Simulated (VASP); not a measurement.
Write the native input for VASP 6.6.1 that does the following.

- Task: relaxation of cell and atoms
- Functional: PBE
- Potentials or basis: VASP PAW PBE potentials, release 64 (Sc_sv, Si, Se)
- Cutoff: 600 eV
- k mesh: 6 × 6 × 2
- Occupations: gaussian, width 0.1 eV
- Spin: no spin polarisation
- Dipole correction: no
- Further INCAR settings: ALGO = Normal; EDIFF = 1e-07; IBRION = 2; EDIFFG = -0.04; NSW = 90; ISIF = 3

The structure of Sc2Si3Se lies in POSCAR:

```
Sc2Si3Se
1.0
    4.0084700600      0.0000000000      0.0000000000
   -2.0042350300      3.4714369000      0.0000000000
    0.0000000000      0.0000000000      7.7304052100
Sc Si Se
2 3 1
Direct
    0.0000000000      0.0000000000      0.2233981700
    0.0000000000      0.0000000000      0.7766018300
    0.3333333300      0.6666666700      0.0438763200
    0.6666666700      0.3333333300      0.9561236800
    0.0000000000      0.0000000000      0.5000000000
    0.0000000000      0.0000000000      0.0000000000
```

The cell was generated, and may not be a known phase.

These files were run (other wordings do the same):

INCAR

```
SYSTEM = Sc2Si3Se
PREC = Accurate
ENCUT = 600
EDIFF = 1E-7
ISMEAR = 0
SIGMA = 0.1
LREAL = .False.
LASPH = .True.
NELM = 60
ALGO = Normal
ISIF = 3
LWAVE = .False.
LCHARG = .False.
GGA = PE
IBRION = 2
NSW = 90
EDIFFG = -0.04
```

KPOINTS

```
regular mesh
0
Gamma
  6 6 2
  0 0 0
```

Potentials or basis: VASP PAW PBE potentials, release 64 (Sc_sv, Si, Se).

The run is started by

```console
$ cat potpaw_PBE.64/Sc_sv/POTCAR potpaw_PBE.64/Si/POTCAR potpaw_PBE.64/Se/POTCAR > POTCAR
$ mpirun -np 1 vasp_std > vasp.out
```

Results of the run:

The relaxed volume is 20.71 Å³/atom and the relaxed cell is a = 3.316 Å, b = 3.316 Å, c = 13.054 Å, α = 90.00°, β = 90.00°, γ = 120.00°. The space group after relaxing (to 0.1 Å) is P-3m1 (No. 164), the pressure after relaxing is 0.2 GPa and the largest force after relaxing is 0.035 eV/Å. The band gap on the k mesh is zero (bands 20 and 21 overlap by 1.82 eV).

Caveat: the k points lie up to 0.36 Å⁻¹ apart in the final cell, too coarse for converged energies and pressures of a metal; the volume moved by over 15 % at a fixed basis, so the end points are rough.

Wall time 20 min on 1 thread of Intel(R) Xeon(R) 6975P-C (Granite Rapids), with other jobs on the host, peak memory 0.29 GiB.
